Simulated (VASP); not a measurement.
# ScRu3 (I4/mmm) in VASP: settings compared, part 2 of 2

VASP 6.6.1.

### Step 3. Relaxation of cell and atoms, PBEsol+U

File INCAR:

```
PREC = Accurate
ENCUT = 600
EDIFF = 1E-6
ISMEAR = -1
SIGMA = 0.05
LREAL = F
LASPH = T
NELM = 150
ALGO = Normal
ISIF = 3
LWAVE = F
LCHARG = F
LMAXMIX = 4
LDAU = T
LDAUTYPE = 2
LDAUL = 2 2
LDAUU = 3 3
LDAUJ = 0 0
LDAUPRINT = 1
GGA = PS
IBRION = 2
NSW = 60
EDIFFG = -0.01
```

File KPOINTS:

```
regular mesh
0
Gamma
  7 7 7
```

File POSCAR:

```
ScRu3
1.0
   -1.9492590000      1.9492590000      4.0222910000
    1.9492590000     -1.9492590000      4.0222910000
    1.9492590000      1.9492590000     -4.0222910000
Ru Sc
3 1
Direct
    0.5000000000      0.5000000000      0.0000000000
    0.2500000000      0.7500000000      0.5000000000
    0.7500000000      0.2500000000      0.5000000000
    0.0000000000      0.0000000000      0.0000000000
```

Potentials or basis: VASP PAW PBE potentials, release 64 (Ru_pv, Sc_sv).

On the command line:

```
$ cat potpaw_PBE.64/Ru_pv/POTCAR potpaw_PBE.64/Sc_sv/POTCAR > POTCAR
$ mpirun -np 1 vasp_std > vasp.out
```

OUTCAR:

```text
PREC = Accurate
   ENCUT = 600
   EDIFF = 1E-6
   ISMEAR = -1
   LREAL = F
   LASPH = T
   NELM = 150
   ISIF = 3
   GGA = PS
   IBRION = 2
   NSW = 60
   EDIFFG = -0.01

 ion  position               nearest neighbor table
   1  0.500  0.500  0.000-   4 2.76   4 2.76   4 2.76   4 2.76   3 2.80   2 2.80   3 2.80   3 2.80
                             2 2.80   2 2.80   3 2.80   2 2.80
   2  0.250  0.750  0.500-   3 2.76   3 2.76   3 2.76   3 2.76   4 2.80   1 2.80   4 2.80   1 2.80
                             4 2.80   4 2.80   1 2.80   1 2.80
   3  0.750  0.250  0.500-   2 2.76   2 2.76   2 2.76   2 2.76   4 2.80   1 2.80   4 2.80   4 2.80
                             1 2.80   1 2.80   4 2.80   1 2.80
   4  0.000  0.000  0.000-   1 2.76   1 2.76   1 2.76   1 2.76   3 2.80   2 2.80   3 2.80   2 2.80
                             3 2.80   3 2.80   2 2.80   2 2.80

  LATTYP: Found a body centered tetragonal cell.
 ALAT       =     3.8985180000
 C/A-ratio  =     2.0634974624

  Lattice vectors:

 A1 = (  -1.9492590000,   1.9492590000,   4.0222910000)
[... 231 lines left out ...]

 k-point     1 :       0.0000    0.0000    0.0000
  band No.  band energies     occupation
      1     -37.7482      2.00000
      2     -31.3743      2.00000
      3     -31.3743      2.00000
      4     -31.3647      2.00000
      5     -31.0090      2.00000
      6     -31.0090      2.00000
[... 1090 lines left out ...]
--------------------------------------- Ionic step        6  -------------------------------------------

 number of electron      52.9999999 magnetization

 Free energy of the ion-electron system (eV)
  ---------------------------------------------------
  ext. energy  EPLUGINS =         0.00000000
  ---------------------------------------------------
  free energy    TOTEN  =       -25.04288172 eV

  energy without entropy =      -25.01217851  energy(sigma->0) =      -25.02753011

 E-fermi :   9.9512     XC(G=0): -13.3695

 val. band max:        9.9465653538   @ k =  -0.4286   0.1429  -0.0000
 cond. band min:       9.9691111936   @ k =   0.1429  -0.0000   0.0000
 fundamental gap:      0.0225458398
 Fermi energy:         9.9512053991

 k-point     1 :       0.0000    0.0000    0.0000
  band No.  band energies     occupation
      1     -38.9198      2.00000
      2     -32.2405      2.00000
      3     -32.2405      2.00000
      4     -32.1888      2.00000
      5     -31.8967      2.00000
      6     -31.8967      2.00000
[... 838 lines left out ...]
  FREE ENERGIE OF THE ION-ELECTRON SYSTEM (eV)
  ---------------------------------------------------
  free  energy   TOTEN  =       -25.0428817205 eV

  energy  without entropy=      -25.0121785087  energy(sigma->0) =      -25.02753011

 reached required accuracy - stopping structural energy minimisation
```

OSZICAR:

```text
N       E                     dE             d eps       ncg     rms          rms(c)
DAV:   1     0.779742097576E+03    0.77974E+03   -0.31373E+04  2504   0.212E+03
DAV:   2     0.264090012828E+02   -0.75333E+03   -0.74623E+03  2519   0.675E+02
DAV:   3    -0.251767703283E+02   -0.51586E+02   -0.49717E+02  3832   0.159E+02
[... 66 lines left out ...]
DAV:   6    -0.250428468599E+02   -0.15729E-03   -0.19799E-04  3637   0.123E-01    0.241E-02
DAV:   7    -0.250428736473E+02   -0.26787E-04   -0.61039E-05  3636   0.452E-02    0.129E-02
DAV:   8    -0.250428800172E+02   -0.63699E-05   -0.84857E-06  2833   0.226E-02    0.646E-03
DAV:   9    -0.250428816517E+02   -0.16345E-05   -0.38410E-06  2116   0.145E-02    0.308E-03
DAV:  10    -0.250428817205E+02   -0.68877E-07   -0.48500E-07  1310   0.803E-03
   6 F= -.25042882E+02 E0= -.25027530E+02  d E =-.574316E-02
```

CONTCAR:

```text
ScRu3
   1.00000000000000
    -1.9108886781575141    1.9108886781575141    4.0405908722419923
     1.9108886781575141   -1.9108886781575141    4.0405908722419923
     1.9108886781575141    1.9108886781575141   -4.0405908722419923
  Ru              Sc
     3     1
Direct
     0.5000000000000000    0.5000000000000000    0.0000000000000000
     0.2500000000000000    0.7500000000000000    0.5000000000000000
     0.7500000000000000    0.2500000000000000    0.5000000000000000
     0.0000000000000000    0.0000000000000000    0.0000000000000000

  0.00000000E+00  0.00000000E+00  0.00000000E+00
  0.00000000E+00  0.00000000E+00  0.00000000E+00
  0.00000000E+00  0.00000000E+00  0.00000000E+00
  0.00000000E+00  0.00000000E+00  0.00000000E+00
```

It took 5.8 min on 1 thread of Intel Xeon 6975P-C (Granite Rapids), shared host; peak memory 0.29 GiB.

What came out:

| Item | Value |
| --- | --- |
| Free energy | -25.0429 eV |
| Relaxed volume | 14.75 Å³/atom |
| Relaxed cell | a = 4.861 Å, b = 4.861 Å, c = 4.861 Å, α = 133.70°, β = 133.70°, γ = 67.55° |
| Space group after relaxing (to 0.1 Å) | I4/mmm (No. 139) |
| Energy gained by relaxing | 14.6 meV/atom |
| Ionic steps | 6 |
| Pressure after relaxing | 0.1 GPa |
| Band gap on the k mesh | zero (an odd number of electrons rules out a gap without spin polarisation) |

Step by step:
| step | energy change (eV) | largest force (eV/Å) | pressure (GPa) | volume (Å³) |
| --- | --- | --- | --- | --- |
| 1 | 0.0000 | 0.0000 | -7.20 | 61.13 |
| 2 | 0.1292 | 0.0000 | 16.79 | 55.25 |
| 3 | -0.0528 | 0.0000 | 0.06 | 58.99 |
| 4 | -0.0528 | 0.0000 | 0.20 | 58.95 |
| 5 | -0.0570 | 0.0000 | 0.13 | 58.98 |
| 6 | -0.0586 | 0.0000 | 0.08 | 59.02 |

Final structure:
```
CELL_PARAMETERS angstrom
-1.91089 1.91089 4.04059
1.91089 -1.91089 4.04059
1.91089 1.91089 -4.04059
ATOMIC_POSITIONS crystal
Ru 0.50000 0.50000 0.00000
Ru 0.25000 0.75000 0.50000
Ru 0.75000 0.25000 0.50000
Sc 0.00000 0.00000 0.00000
```

Levels at points of the mesh, in eV from the Fermi level:
```tsv
k point	band 23	band 24	band 25	band 26	band 27	band 28	band 29	band 30
(0.00, 0.00, 0.00)	-1.74	-0.35	-0.33	-0.33	-0.28	1.12	2.63	3.25
```

Eigenvalues of the final occupation matrices:
| site | spin | trace | eigenvalues |
| --- | --- | --- | --- |
| site 1 d | 1 | 3.09 | 0.51 0.51 0.56 0.73 0.77 |
| site 1 d | 2 | 3.09 | 0.51 0.51 0.56 0.73 0.77 |
| site 2 d | 1 | 3.07 | 0.58 0.60 0.62 0.64 0.64 |
| site 2 d | 2 | 3.07 | 0.58 0.60 0.62 0.64 0.64 |
| site 3 d | 1 | 3.07 | 0.58 0.60 0.62 0.64 0.64 |
| site 3 d | 2 | 3.07 | 0.58 0.60 0.62 0.64 0.64 |
| site 4 d | 1 | 0.52 | 0.08 0.10 0.11 0.11 0.13 |
| site 4 d | 2 | 0.52 | 0.08 0.10 0.11 0.11 0.13 |

Caveat: the PAW data sets were made with another functional, which shifts forces and pressure a little; U without spin polarisation on a metal has little footing; the U is typed as a test and isn't derived for this compound.

### Step 4. Single point, PBEsol

File INCAR:

```
  PREC = Accurate
  ENCUT = 520
  EDIFF = 1E-6
  ISMEAR = -1
  SIGMA = 0.05
  LREAL = F
  LASPH = T
  NELM = 100
  ALGO = Fast
  ISIF = 2
  LWAVE = F
  LCHARG = T
  GGA = PS
  LELF = T
  LVHAR = T
  NBANDS = 34
```

File KPOINTS:

```
regular mesh
0
Gamma
  16 16 16
```

POSCAR is that of step 3.

Potentials or basis: VASP PAW PBE potentials, release 64 (Ru_pv, Sc_sv).

On the command line:

```
$ cat potpaw_PBE.64/Ru_pv/POTCAR potpaw_PBE.64/Sc_sv/POTCAR > POTCAR
$ mpirun -np 1 vasp_std > vasp.out
```

OUTCAR:

```text
PREC = Accurate
   ENCUT = 520
   EDIFF = 1E-6
   ISMEAR = -1
   LREAL = F
   LASPH = T
   NELM = 100
   ISIF = 2
   GGA = PS

 ion  position               nearest neighbor table
   1  0.500  0.500  0.000-   4 2.76   4 2.76   4 2.76   4 2.76   3 2.80   2 2.80   3 2.80   3 2.80
                             2 2.80   2 2.80   3 2.80   2 2.80
   2  0.250  0.750  0.500-   3 2.76   3 2.76   3 2.76   3 2.76   4 2.80   1 2.80   4 2.80   1 2.80
                             4 2.80   4 2.80   1 2.80   1 2.80
   3  0.750  0.250  0.500-   2 2.76   2 2.76   2 2.76   2 2.76   4 2.80   1 2.80   4 2.80   4 2.80
                             1 2.80   1 2.80   4 2.80   1 2.80
   4  0.000  0.000  0.000-   1 2.76   1 2.76   1 2.76   1 2.76   3 2.80   2 2.80   3 2.80   2 2.80
                             3 2.80   3 2.80   2 2.80   2 2.80

  LATTYP: Found a body centered tetragonal cell.
 ALAT       =     3.8985180000
 C/A-ratio  =     2.0634974624

  Lattice vectors:

 A1 = (  -1.9492590000,   1.9492590000,   4.0222910000)
 A2 = (   1.9492590000,  -1.9492590000,   4.0222910000)
 A3 = (   1.9492590000,   1.9492590000,  -4.0222910000)

Analysis of symmetry for initial positions (statically):
=====================================================================
 Subroutine PRICEL returns:
 Original cell was already a primitive cell.

 Routine SETGRP: Setting up the symmetry group for a
 body centered tetragonal supercell.

 Subroutine GETGRP returns: Found 16 space group operations
 (whereof 16 operations were pure point group operations)
 out of a pool of 16 trial point group operations.

The static configuration has the point symmetry D_4h.

Analysis of symmetry for dynamics (positions and initial velocities):
=====================================================================
 Subroutine PRICEL returns:
 Original cell was already a primitive cell.

 Routine SETGRP: Setting up the symmetry group for a
 body centered tetragonal supercell.

 Subroutine GETGRP returns: Found 16 space group operations
 (whereof 16 operations were pure point group operations)
[... 121 lines left out ...]
   ISMEAR =    -1;   SIGMA  =   0.05  broadening in eV -4-tet -1-fermi 0-gaus
   EFERMI_NEDOS =   21; number of points for ismear=-14 and -15
   IALGO  =     68    algorithm
   IMIX   =      4    mixing-type and parameters
     AMIX     =   0.40;   BMIX     =  1.00
     AMIX_MAG =   1.60;   BMIX_MAG =  1.00
  volume/ion in A,a.u.               =      15.28       103.14
  Fermi-wavevector in a.u.,A,eV,Ry     =   1.561023  2.949905 33.154573  2.436792
  Thomas-Fermi vector in A             =   2.664149
   LORBIT       =      0    0 simple, 1 ext, 2 COOP (PROOUT), +10 PAW based schemes
   GGA     = PS    functional components
   LHFCALC =     F    Hartree Fock is set to
   AEXX    =    0.0000 exact exchange contribution
   IVDW    =     0    specifies the selected vdW correction
   LEPSILON=     F    determine dielectric tensor
   LRPA    =     F    only Hartree local field effects (RPA)
 non-spin polarized calculation
 RMM-DIIS sequential band-by-band and
  energy-cutoff  :      520.00
  volume of cell :       61.13
 maximum number of plane-waves:      1675
   NGX = 19   NGY = 19   NGZ = 19

 number of electron      52.9999992 magnetization

 Free energy of the ion-electron system (eV)
  ---------------------------------------------------
  ext. energy  EPLUGINS =         0.00000000
  ---------------------------------------------------
  free energy    TOTEN  =       -37.02005709 eV

  energy without entropy =      -36.96945326  energy(sigma->0) =      -36.99475518

 E-fermi :   9.4711     XC(G=0): -13.1796

 val. band max:        9.4710152553   @ k =   0.5000   0.3750   0.0625
 cond. band min:       9.4724540553   @ k =  -0.3125   0.3750   0.0625
 fundamental gap:      0.0014388001
 Fermi energy:         9.4710522879

 k-point     1 :       0.0000    0.0000    0.0000
  band No.  band energies     occupation
      1     -38.6288      2.00000
      2     -33.0250      2.00000
      3     -32.9734      2.00000
      4     -32.9734      2.00000
      5     -32.7428      2.00000
      6     -32.7428      2.00000
[... 877 lines left out ...]
     33      13.4739      0.00000
     34      14.2902      0.00000

 [... further k-points ...]
[... 5 lines left out ...]
  --------------------------------------------------------------------------------------
  -------------------------------------------------------------------------------------
  Total       -3.6258507     -3.6258507     -3.4658580      0.0000000     -0.0000000      0.0000000
  in kB      -95.0271978    -95.0271978    -90.8340692      0.0000000     -0.0000000      0.0000000
  external PRESSURE =     -93.6294883 kB  Pullay stress =       0.0000000 kB

 VOLUME and BASIS-vectors are now :
 -----------------------------------------------------------------------------
  energy-cutoff  :      520.00
  volume of cell :       61.13
      direct lattice vectors                 reciprocal lattice vectors
    -1.949259000  1.949259000  4.022291000     0.000000000  0.256507729  0.124307267
     1.949259000 -1.949259000  4.022291000     0.256507729  0.000000000  0.124307267
     1.949259000  1.949259000 -4.022291000     0.256507729  0.256507729  0.000000000

 POSITION                                       TOTAL-FORCE (eV/Angst)
 -----------------------------------------------------------------------------------
      0.00000      0.00000      4.02229        -0.000000      0.000000      0.000000
      1.94926     -0.00000      2.01115        -0.000000      0.000000      0.000000
     -0.00000      1.94926      2.01115         0.000000     -0.000000     -0.000000
      0.00000      0.00000      0.00000        -0.000000      0.000000      0.000000
 -----------------------------------------------------------------------------------
    total drift:                               -0.000000      0.000000      0.000000

  FREE ENERGIE OF THE ION-ELECTRON SYSTEM (eV)
  ---------------------------------------------------
  free  energy   TOTEN  =       -37.0200570897 eV

  energy  without entropy=      -36.9694532629  energy(sigma->0) =      -36.99475518
```

Run time: 20 min. Hardware: 1 thread of Intel Xeon 8481C, shared host; peak memory 0.68 GiB.

Results:

| Quantity | Value |
| --- | --- |
| Free energy | -37.0201 eV |
| Pressure | -9.4 GPa |
| Band gap on the k mesh | zero (an odd number of electrons rules out a gap without spin polarisation) |

Stress tensor (GPa, compression positive):
```
-9.50  0.00  0.00
 0.00 -9.50  0.00
 0.00  0.00 -9.08
```

Caveat: the cell stands under tension; the PAW data sets were made with another functional, which shifts forces and pressure a little.

### Step 5. Overview

```tsv
task	level	U	cell	k mesh	cutoff (eV)	gap on the mesh (eV)	pressure (GPa)	relaxed volume (Å³/atom)
relaxation of cell and atoms	PBEsol+U	Ru d U = 2.0 eV, Sc d U = 2.0 eV	relaxed	7 × 7 × 7	600	none	0.0	14.71
relaxation of cell and atoms	PBEsol+U	Ru d U = 3.0 eV, Sc d U = 3.0 eV	relaxed	7 × 7 × 7	600	none	0.1	14.75
single point	PBEsol	-	as given	16 × 16 × 16	520	none	-9.4	-
```

Alike in all rows: potentials or basis VASP PAW PBE potentials, release 64 (Ru_pv, Sc_sv); no spin polarisation; smearing fermi-dirac 0.05 eV.

Caveats: the PAW data sets were made with another functional, which shifts forces and pressure a little; U without spin polarisation on a metal has little footing (at least some runs); the U is typed as a test and isn't derived for this compound (at least some runs); the cell stands under tension (at least some runs).

Absolute energies hang on the potentials; compare differences alone.

The gap in the log of VASP goes by the Fermi energy; the results here count the filled bands.